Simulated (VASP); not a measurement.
# Ni (I4/mmm) in VASP: single point with r2SCAN

Aim: the single point of Ni with r2SCAN.

Everything below comes from runs of VASP 6.6.1. Logs are shortened: lines on timing, memory, paths and dates and some standing lists are left out, and cuts for length are marked.

### Step 1. The cell of the first run

The structure is tetragonal, space group I4/mmm (No. 139). Conventional cell: a = 2.921 Å, b = 2.921 Å, c = 2.489 Å, α = 90.00°, β = 90.00°, γ = 90.00°. Ni (site symmetry 4/mmm) has 14 Ni at 2.41 to 2.92 Å within 3.2 Å.

### Step 2. Single point, r2SCAN, collinear spin, ferromagnetic start

Input file POSCAR:

```
Ni
1.0
   -1.4604677958      1.4604677958      1.2445311179
    1.4604677958     -1.4604677958      1.2445311179
    1.4604677958      1.4604677958     -1.2445311179
Ni
1
Direct
    0.0000000000      0.0000000000      0.0000000000
```

Input file INCAR.step1:

```
SYSTEM = Ni
PREC     = Accurate       ! precision mode
ENCUT    = 520            ! plane-wave cutoff, eV
ISMEAR   = 0              ! smearing method
SIGMA    = 0.1            ! smearing width, eV
LREAL    = .False.        ! projectors in reciprocal space
LASPH    = .True.         ! aspherical terms in the spheres
NELM     = 150            ! most SCF steps
ISPIN    = 2              ! spin polarisation
MAGMOM   = 0.87           ! initial moments
LMAXMIX  = 4              ! l up to which the mixer works
NBANDS   = 15             ! bands
GGA      = PE             ! functional
ALGO     = Normal         ! electronic algorithm
EDIFF    = 1E-4           ! SCF threshold, eV
LWAVE    = .True.         ! write WAVECAR
LCHARG   = .False.        ! write CHGCAR
```

Input file INCAR.step2:

```
SYSTEM = Ni
PREC     = Accurate       ! precision mode
ENCUT    = 520            ! plane-wave cutoff, eV
EDIFF    = 1E-7           ! SCF threshold, eV
ISMEAR   = 0              ! smearing method
SIGMA    = 0.1            ! smearing width, eV
LREAL    = .False.        ! projectors in reciprocal space
LASPH    = .True.         ! aspherical terms in the spheres
NELM     = 150            ! most SCF steps
ALGO     = Normal         ! electronic algorithm
ISIF     = 2              ! what is computed and relaxed
LWAVE    = .False.        ! write WAVECAR
LCHARG   = .False.        ! write CHGCAR
ISPIN    = 2              ! spin polarisation
MAGMOM   = 0.87           ! initial moments
LORBIT   = 11             ! projections on sites
LMAXMIX  = 4              ! l up to which the mixer works
METAGGA  = R2SCAN         ! meta-GGA
LMIXTAU  = .True.       
NBANDS   = 15             ! bands
ISTART   = 1
```

Input file KPOINTS:

```
Automatic mesh
0
Gamma
  22 22 22
  0 0 0
```

Potentials or basis: VASP PAW PBE potentials, release 64 (Ni).

Started as:

```sh
cat potpaw_PBE.64/Ni/POTCAR > POTCAR
cp INCAR.step1 INCAR
mpirun -np 1 vasp_std > vasp.out
cp INCAR.step2 INCAR
mpirun -np 1 vasp_std > vasp.out
```

OUTCAR:

```text
SYSTEM = Ni
   PREC = Accurate
   ENCUT = 520
   EDIFF = 1E-7
   ISMEAR = 0
   LREAL = .False.
   LASPH = .True.
   NELM = 150
   ISIF = 2
   ISPIN = 2
   LORBIT = 11
   METAGGA = R2SCAN
   ISTART = 1

 ion  position               nearest neighbor table
   1  0.000  0.000  0.000-

  LATTYP: Found a body centered tetragonal cell.
 ALAT       =     2.9209355916
 C/A-ratio  =     0.8521455396

  Lattice vectors:

 A1 = (  -1.4604677958,   1.4604677958,   1.2445311179)
 A2 = (   1.4604677958,  -1.4604677958,   1.2445311179)
 A3 = (   1.4604677958,   1.4604677958,  -1.2445311179)

Analysis of symmetry for initial positions (statically):
=====================================================================
 Subroutine PRICEL returns:
 Original cell was already a primitive cell.

 Routine SETGRP: Setting up the symmetry group for a
 body centered tetragonal supercell.

 Subroutine GETGRP returns: Found 16 space group operations
 (whereof 16 operations were pure point group operations)
 out of a pool of 16 trial point group operations.

The static configuration has the point symmetry D_4h.

Analysis of symmetry for dynamics (positions and initial velocities):
=====================================================================
 Subroutine PRICEL returns:
 Original cell was already a primitive cell.

 Routine SETGRP: Setting up the symmetry group for a
 body centered tetragonal supercell.

 Subroutine GETGRP returns: Found 16 space group operations
 (whereof 16 operations were pure point group operations)
 out of a pool of 16 trial point group operations.

The dynamic configuration has the point symmetry D_4h.

Analysis of structural, dynamic, and magnetic symmetry:
=====================================================================
 Subroutine PRICEL returns:
 Original cell was already a primitive cell.

 Routine SETGRP: Setting up the symmetry group for a
 body centered tetragonal supercell.

 Subroutine GETGRP returns: Found 16 space group operations
 (whereof 16 operations were pure point group operations)
 out of a pool of 16 trial point group operations.

The overall configuration has the point symmetry D_4h.

 Subroutine INISYM returns: Found 16 space group operations
 (whereof 16 operations are pure point group operations),
 and found     1 'primitive' translations

----------------------------------------------------------------------------------------

                                     Primitive cell

  volume of cell :      10.6182

  direct lattice vectors                    reciprocal lattice vectors
    -1.460467796  1.460467796  1.244531118     0.000000000  0.342356060  0.401757733
     1.460467796 -1.460467796  1.244531118     0.342356060  0.000000000  0.401757733
     1.460467796  1.460467796 -1.244531118     0.342356060  0.342356060  0.000000000

  length of vectors
     2.411387582  2.411387582  2.411387582     0.527841782  0.527841782  0.484164583

  position of ions in fractional coordinates (direct lattice)
     0.000000000  0.000000000  0.000000000

  ion indices of the primitive-cell ions
   primitive index   ion index
                 1           1

----------------------------------------------------------------------------------------

 KPOINTS: Automatic mesh

Automatic generation of k-mesh.
 Grid dimensions read from file:
 generate k-points for:   22   22   22

 Generating k-lattice:

  Cartesian coordinates                     Fractional coordinates (reciprocal lattice)
     0.000000000  0.015561639  0.018261715     0.045454545 -0.000000000  0.000000000
     0.015561639  0.000000000  0.018261715    -0.000000000  0.045454545  0.000000000
     0.015561639  0.015561639  0.000000000     0.000000000  0.000000000  0.045454545

  Length of vectors
     0.023992808  0.023992808  0.022007481

  Shift w.r.t. Gamma in fractional coordinates (k-lattice)
     0.000000000  0.000000000  0.000000000

 Subroutine IBZKPT returns following result:
 ===========================================

 Found    834 irreducible k-points:

 Following reciprocal coordinates:
            Coordinates               Weight
  0.000000  0.000000  0.000000      1.000000
  0.045455 -0.000000  0.000000      8.000000
  0.090909 -0.000000  0.000000      8.000000
  0.136364 -0.000000  0.000000      8.000000
  0.181818 -0.000000  0.000000      8.000000
  0.227273  0.000000  0.000000      8.000000
[... 16 lines left out ...]
  0.500000  0.045455  0.000000     16.000000
 -0.454545  0.045455  0.000000     16.000000
 [... further k-points ...]
   k-points           NKPTS =    834   k-points in BZ     NKDIM =    834   number of bands    NBANDS=     15
   number of dos      NEDOS =    301   number of ions     NIONS =      1
   total plane-waves  NPLWV =   5832
   dimension x,y,z NGX =    18 NGY =   18 NGZ =   18
   dimension x,y,z NGXF=    36 NGYF=   36 NGZF=   36
   ions per type =               1
   NGX,Y,Z   is equivalent  to a cutoff of  12.41, 12.41, 12.41 a.u.
   NGXF,Y,Z  is equivalent  to a cutoff of  24.82, 24.82, 24.82 a.u.
 SYSTEM =  Ni
   PREC   = accura    normal or accurate (medium, high low for compatibility)
   ISTART =      1    job   : 0-new  1-cont  2-samecut
   ICHARG =      0    charge: 1-file 2-atom 10-const
   ISPIN  =      2    spin polarized calculation?
   LNONCOLLINEAR =      F non collinear calculations
   LSORBIT =      F    spin-orbit coupling
   LASPH  =      T    aspherical Exc in radial PAW
   ENCUT  =  520.0 eV  38.22 Ry    6.18 a.u.   4.48  4.48  4.48*2*pi/ulx,y,z
   NELM   =    150;   NELMIN=  2; NELMDL=  0     # of ELM steps
   EDIFF  = 0.1E-06   stopping-criterion for ELM
   LREAL  =      F    real-space projection
   EDIFFG = 0.1E-05   stopping-criterion for IOM
   NSW    =      0    number of steps for IOM
   IBRION =     -1    ionic relax: 0-MD 1-quasi-New 2-CG
   NFREE  =      0    steps in history (QN), initial steepest desc. (CG)
   ISIF   =      2    stress and relaxation
   ISYM   =      2    0-nonsym 1-usesym 2-fastsym
   POTIM  = 0.5000    time-step for ionic-motion
   TEBEG  =    0.0;   TEEND  =   0.0 temperature during run
   PSTRESS=    0.0 pullay stress
   NELECT =      10.0000    total number of electrons
   NUPDOWN=      -1.0000    fix difference up-down
   EMIN   =  10.00;   EMAX   =-10.00  energy-range for DOS
   EFERMI =   0.00;   METHOD = LEGACY
   ISMEAR =     0;   SIGMA  =   0.10  broadening in eV -4-tet -1-fermi 0-gaus
   EFERMI_NEDOS =   21; number of points for ismear=-14 and -15
   IALGO  =     38    algorithm
   IMIX   =      4    mixing-type and parameters
     AMIX     =   0.40;   BMIX     =  1.00
     AMIX_MAG =   1.60;   BMIX_MAG =  1.00
  volume/ion in A,a.u.               =      10.62        71.65
  Fermi-wavevector in a.u.,A,eV,Ry     =   1.604692  3.032427 35.035482  2.575035
  Thomas-Fermi vector in A             =   2.701156
   LORBIT       =     11    0 simple, 1 ext, 2 COOP (PROOUT), +10 PAW based schemes
   METAGGA = R2SCAN    functional components
   LHFCALC =     F    Hartree Fock is set to
   AEXX    =    0.0000 exact exchange contribution
   IVDW    =     0    specifies the selected vdW correction
   LEPSILON=     F    determine dielectric tensor
   LRPA    =     F    only Hartree local field effects (RPA)
 spin polarized calculation
 Gauss-broadening in eV      SIGMA  =   0.10
  energy-cutoff  :      520.00
  volume of cell :       10.62
 maximum number of plane-waves:       309
 NGX is ok and might be reduce to    18
   NGX =  9   NGY =  9   NGZ =  9

 number of electron       9.9999999 magnetization       0.6694768

 Free energy of the ion-electron system (eV)
  ---------------------------------------------------
  ext. energy  EPLUGINS =         0.00000000
  ---------------------------------------------------
  free energy    TOTEN  =       -11.86163687 eV

  energy without entropy =      -11.85671117  energy(sigma->0) =      -11.85917402

 E-fermi :   9.5528     XC(G=0): -14.5333

 val. band max:        9.5510392562   @ k =  -0.0909  -0.2273   0.0909
 cond. band min:       9.5544719337   @ k =   0.4091   0.2273   0.0455
 fundamental gap:      0.0034326775
 Fermi energy:         9.5528340087

 spin component 1

 k-point     1 :       0.0000    0.0000    0.0000
  band No.  band energies     occupation
      1       0.0949      1.00000
      2       6.1619      1.00000
      3       7.1300      1.00000
      4       7.1302      1.00000
      5       7.3244      1.00000
      6       8.6676      1.00000
      7      35.1647      0.00000
      8      35.1647      0.00000
      9      40.1393      0.00000
     10      40.5941      0.00000
     11      40.6890      0.00000
     12      43.5080      0.00000
     13      43.5081      0.00000
     14      44.6445      0.00000
     15      46.6419      0.00000
[... 397 lines left out ...]
 k-point    24 :      -0.4545    0.0455    0.0000
  band No.  band energies     occupation
      1       4.4124      1.00000
      2       5.5408      1.00000
      3       8.1452      1.00000
      4       8.3674      1.00000
      5       8.6471      1.00000
      6       9.7226      0.00818
      7      18.5636      0.00000
      8      27.9099      0.00000
      9      29.3497      0.00000
     10      33.8755      0.00000
     11      37.7721      0.00000
     12      46.3213      0.00000
     13      50.7555      0.00000
     14      52.7740      0.00000
     15      57.7123      0.00000

 [... further k-points ...]

 spin component 2

 k-point     1 :       0.0000    0.0000    0.0000
  band No.  band energies     occupation
      1      -0.1387      1.00000
      2       7.5259      1.00000
      3       8.1086      1.00000
      4       8.1088      1.00000
      5       8.5137      1.00000
      6       9.2236      1.00000
      7      35.0719      0.00000
      8      35.0720      0.00000
      9      40.5168      0.00000
     10      40.6401      0.00000
     11      40.8296      0.00000
     12      43.8147      0.00000
     13      43.8148      0.00000
     14      44.5999      0.00000
     15      46.9407      0.00000
[... 397 lines left out ...]
 k-point    24 :      -0.4545    0.0455    0.0000
  band No.  band energies     occupation
      1       4.8505      1.00000
      2       6.5385      1.00000
      3       8.8045      1.00000
      4       9.0049      1.00000
      5       9.8255      0.00006
      6      10.4600      0.00000
      7      18.9216      0.00000
      8      27.9653      0.00000
      9      29.4830      0.00000
     10      34.0356      0.00000
     11      38.0079      0.00000
     12      46.5898      0.00000
     13      51.1722      0.00000
     14      54.9901      0.00000
     15      58.1566      0.00000

 [... further k-points ...]

------------------------ aborting loop because EDIFF is reached ----------------------------------------

  FORCE on cell =-STRESS in cart. coord.  units (eV):
  Direction    XX          YY          ZZ          XY          YZ          ZX
  --------------------------------------------------------------------------------------
  -------------------------------------------------------------------------------------
  Total        0.0156466      0.0156466      0.0222456      0.0000000     -0.0000000      0.0000000
  in kB        2.3609207      2.3609207      3.3566373      0.0000000     -0.0000000      0.0000000
  external PRESSURE =       2.6928262 kB  Pullay stress =       0.0000000 kB

 VOLUME and BASIS-vectors are now :
 -----------------------------------------------------------------------------
  energy-cutoff  :      520.00
  volume of cell :       10.62
      direct lattice vectors                 reciprocal lattice vectors
    -1.460467796  1.460467796  1.244531118     0.000000000  0.342356060  0.401757733
     1.460467796 -1.460467796  1.244531118     0.342356060  0.000000000  0.401757733
     1.460467796  1.460467796 -1.244531118     0.342356060  0.342356060  0.000000000

 POSITION                                       TOTAL-FORCE (eV/Angst)
 -----------------------------------------------------------------------------------
      0.00000      0.00000      0.00000         0.000000     -0.000000      0.000000
 -----------------------------------------------------------------------------------
    total drift:                                0.000000      0.000000      0.000000

  FREE ENERGIE OF THE ION-ELECTRON SYSTEM (eV)
  ---------------------------------------------------
  free  energy   TOTEN  =       -11.8616368690 eV

  energy  without entropy=      -11.8567111678  energy(sigma->0) =      -11.85917402

 total charge

# of ion       s       p       d       tot
------------------------------------------
    1        0.525   0.534   8.344   9.403

 magnetization (x)

# of ion       s       p       d       tot
------------------------------------------
    1       -0.011  -0.040   0.738   0.688
```

It took 17 min on 1 thread of Intel Xeon Platinum 8259CL at 2.50GHz (Skylake/Cascade Lake), shared host; peak memory 0.3 GiB.

Results:

```yaml
Free_energy: -11.8616 eV
Pressure: 0.3 GPa
Net_moment: 0.67 μB per cell
Site_moments: Ni +0.69 μB
Valence_electrons_inside_the_program's_atomic_spheres: Ni 9.40
```

Caveat: the PAW data sets were made with another functional, which shifts forces and pressure a little.
